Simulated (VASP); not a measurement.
# TiO2 (I4_1/amd) in VASP: single point with PBE

Aim: the single point of TiO2 with PBE.

Everything below comes from runs of VASP 6.6.1. Logs are shortened: lines on timing, memory, paths and dates and some standing lists are left out, and cuts for length are marked.

### 1 The cell of the first run

The structure is tetragonal, space group I4_1/amd (No. 141). The conventional cell has a = 3.740 Å, b = 3.740 Å, c = 9.459 Å, α = 90.00°, β = 90.00°, γ = 90.00°. Within 2.5 Å of Ti (site symmetry -4m2) lie 6 O at 1.91 to 1.98 Å. Within 2.5 Å of O (site symmetry 2mm) lie 3 Ti at 1.91 to 1.98 Å and 2 O at 2.46 Å.

### 2 Single point, PBE (strained cell)

Input file INCAR:

```
SYSTEM = TiO2
PREC = Accurate
ENCUT = 600
EDIFF = 1E-6
ISMEAR = 0
SIGMA = 0.02
LREAL = .FALSE.
LASPH = .TRUE.
NELM = 120
ALGO = Normal
ISIF = 2
LWAVE = .FALSE.
LCHARG = .TRUE.
GGA = PE
LELF = .TRUE.
LVHAR = .TRUE.
NBANDS = 33
GGA_COMPAT = .FALSE.
```

Input file KPOINTS:

```
regular mesh
0
G
  10 10 10
  0 0 0
```

Input file POSCAR:

```
TiO2
1.0
   -1.8699207430      1.8699207430      4.7293131616
    1.8699207430     -1.8699207430      4.7293131616
    1.8699207430      1.8699207430     -4.7293131616
Ti O
2 4
Direct
    0.0000000000      0.0000000000      0.0000000000
    0.7500000000      0.2500000000      0.5000000000
    0.2093655826      0.2093655826      0.0000000000
    0.9593655826      0.4593655826      0.5000000000
    0.5406344174      0.0406344174      0.5000000000
    0.7906344174      0.7906344174      0.0000000000
```

Potentials or basis: VASP PAW PBE potentials, release 64 (Ti_sv, O).

On the command line:

```sh
cat potpaw_PBE.64/Ti_sv/POTCAR potpaw_PBE.64/O/POTCAR > POTCAR
mpirun -np 1 vasp_std > vasp.out
```

OUTCAR:

```text
SYSTEM = TiO2
   PREC = Accurate
   ENCUT = 600
   EDIFF = 1E-6
   ISMEAR = 0
   LREAL = .FALSE.
   LASPH = .TRUE.
   NELM = 120
   ISIF = 2
   GGA = PE

 ion  position               nearest neighbor table
   1  0.000  0.000  0.000-   4 1.91   5 1.91   5 1.91   4 1.91   3 1.98   6 1.98
   2  0.750  0.250  0.500-   3 1.91   6 1.91   6 1.91   3 1.91   4 1.98   5 1.98
   3  0.209  0.209  0.000-   2 1.91   2 1.91   1 1.98
   4  0.959  0.459  0.500-   1 1.91   1 1.91   2 1.98
   5  0.541  0.041  0.500-   1 1.91   1 1.91   2 1.98
   6  0.791  0.791  0.000-   2 1.91   2 1.91   1 1.98

  LATTYP: Found a body centered tetragonal cell.
 ALAT       =     3.7398414860
 C/A-ratio  =     2.5291516655

  Lattice vectors:

 A1 = (  -1.8699207430,   1.8699207430,   4.7293131616)
 A2 = (   1.8699207430,  -1.8699207430,   4.7293131616)
 A3 = (   1.8699207430,   1.8699207430,  -4.7293131616)

Analysis of symmetry for initial positions (statically):
=====================================================================
 Subroutine PRICEL returns:
 Original cell was already a primitive cell.

 Routine SETGRP: Setting up the symmetry group for a
 body centered tetragonal supercell.

 Subroutine GETGRP returns: Found 16 space group operations
 (whereof  8 operations were pure point group operations)
 out of a pool of 16 trial point group operations.

The static configuration has the point symmetry D_2d.
 The point group associated with its full space group is D_4h.

Analysis of symmetry for dynamics (positions and initial velocities):
=====================================================================
 Subroutine PRICEL returns:
 Original cell was already a primitive cell.

 Routine SETGRP: Setting up the symmetry group for a
 body centered tetragonal supercell.

 Subroutine GETGRP returns: Found 16 space group operations
 (whereof  8 operations were pure point group operations)
 out of a pool of 16 trial point group operations.

The dynamic configuration has the point symmetry D_2d.
 The point group associated with its full space group is D_4h.

 Subroutine INISYM returns: Found 16 space group operations
 (whereof  8 operations are pure point group operations),
 and found     1 'primitive' translations

----------------------------------------------------------------------------------------

                                     Primitive cell

  volume of cell :      66.1461

[... 98 lines left out ...]
   EDIFFG = 0.1E-04   stopping-criterion for IOM
   NSW    =      0    number of steps for IOM
   IBRION =     -1    ionic relax: 0-MD 1-quasi-New 2-CG
   NFREE  =      0    steps in history (QN), initial steepest desc. (CG)
   ISIF   =      2    stress and relaxation
   ISYM   =      2    0-nonsym 1-usesym 2-fastsym
   POTIM  = 0.5000    time-step for ionic-motion
   TEBEG  =    0.0;   TEEND  =   0.0 temperature during run
   PSTRESS=    0.0 pullay stress
   NELECT =      48.0000    total number of electrons
   NUPDOWN=      -1.0000    fix difference up-down
   EMIN   =  10.00;   EMAX   =-10.00  energy-range for DOS
   EFERMI =   0.00;   METHOD = LEGACY
   ISMEAR =     0;   SIGMA  =   0.02  broadening in eV -4-tet -1-fermi 0-gaus
   EFERMI_NEDOS =   21; number of points for ismear=-14 and -15
   IALGO  =     38    algorithm
   IMIX   =      4    mixing-type and parameters
     AMIX     =   0.40;   BMIX     =  1.00
     AMIX_MAG =   1.60;   BMIX_MAG =  1.00
  volume/ion in A,a.u.               =      11.02        74.40
  Fermi-wavevector in a.u.,A,eV,Ry     =   1.471139  2.780050 29.446415  2.164250
  Thomas-Fermi vector in A             =   2.586311
   LORBIT       =      0    0 simple, 1 ext, 2 COOP (PROOUT), +10 PAW based schemes
   GGA     = PE    functional components
   LHFCALC =     F    Hartree Fock is set to
   AEXX    =    0.0000 exact exchange contribution
   IVDW    =     0    specifies the selected vdW correction
   LEPSILON=     F    determine dielectric tensor
   LRPA    =     F    only Hartree local field effects (RPA)
 non-spin polarized calculation
 Gauss-broadening in eV      SIGMA  =   0.02
  energy-cutoff  :      600.00
  volume of cell :       66.15
 maximum number of plane-waves:      2258
 NGX is ok and might be reduce to    48

 number of electron      47.9999999 magnetization

 Free energy of the ion-electron system (eV)
  ---------------------------------------------------
  ext. energy  EPLUGINS =         0.00000000
  ---------------------------------------------------
  free energy    TOTEN  =       -53.72359187 eV

  energy without entropy =      -53.72359187  energy(sigma->0) =      -53.72359187

 E-fermi :   3.7963     XC(G=0): -10.8952

 val. band max:        3.6993450023   @ k =  -0.4000   0.4000   0.0000
 cond. band min:       5.8429254823   @ k =   0.0000   0.0000   0.0000
 fundamental gap:      2.1435804800
 Fermi energy:         3.7962636964

 k-point     1 :       0.0000    0.0000    0.0000
  band No.  band energies     occupation
      1     -52.6138      2.00000
      2     -52.5461      2.00000
      3     -29.1135      2.00000
      4     -28.8584      2.00000
      5     -28.8584      2.00000
      6     -28.7807      2.00000
[... 853 lines left out ...]
     32      10.3886      0.00000
     33      11.3929      0.00000

 [... further k-points ...]

------------------------ aborting loop because EDIFF is reached ----------------------------------------

  FORCE on cell =-STRESS in cart. coord.  units (eV):
  Direction    XX          YY          ZZ          XY          YZ          ZX
  --------------------------------------------------------------------------------------
  -------------------------------------------------------------------------------------
  Total        5.3590177      5.3590177      4.3453053      0.0000000      0.0000000      0.0000000
  in kB      129.8049682    129.8049682    105.2510452      0.0000000      0.0000000      0.0000000
  external PRESSURE =     121.6203272 kB  Pullay stress =       0.0000000 kB

 VOLUME and BASIS-vectors are now :
 -----------------------------------------------------------------------------
  energy-cutoff  :      600.00
  volume of cell :       66.15
      direct lattice vectors                 reciprocal lattice vectors
    -1.869920743  1.869920743  4.729313162     0.000000000  0.267391012  0.105723597
     1.869920743 -1.869920743  4.729313162     0.267391012  0.000000000  0.105723597
     1.869920743  1.869920743 -4.729313162     0.267391012  0.267391012  0.000000000

 POSITION                                       TOTAL-FORCE (eV/Angst)
 -----------------------------------------------------------------------------------
      0.00000      0.00000      0.00000        -0.000000     -0.000000      0.000000
     -0.00000      1.86992      2.36466        -0.000000     -0.000000     -0.000000
      0.00000      0.00000      1.98031        -0.000000      0.000000      0.021187
      0.00000      1.86992      4.34497         0.000000     -0.000000      0.021187
     -0.00000      1.86992      0.38435         0.000000     -0.000000     -0.021187
      0.00000      0.00000      7.47832        -0.000000      0.000000     -0.021187
 -----------------------------------------------------------------------------------
    total drift:                                0.000000     -0.000000     -0.000000

  FREE ENERGIE OF THE ION-ELECTRON SYSTEM (eV)
  ---------------------------------------------------
  free  energy   TOTEN  =       -53.7235918730 eV

  energy  without entropy=      -53.7235918730  energy(sigma->0) =      -53.72359187
```

Run time: 13 min. Hardware: 1 thread of Oxide Virtual Turin-like, shared host; peak memory 0.43 GiB.

Results:

```yaml
Free_energy: -53.7236 eV
Pressure: 12.2 GPa
Largest_force: 0.021 eV/Å
Band_gap_on_the_k_mesh: 2.14 eV (least direct gap 2.51 eV)
```

Forces in eV/Å, atoms in the order of the input:
```
Ti   0.000  0.000  0.000
Ti   0.000  0.000  0.000
O    0.000  0.000  0.021
O    0.000  0.000  0.021
O    0.000  0.000 -0.021
O    0.000  0.000 -0.021
```

Caveat: the cell differs from its parent crystal (strained cell); the cell stands under pressure. A k mesh can miss the band edges.
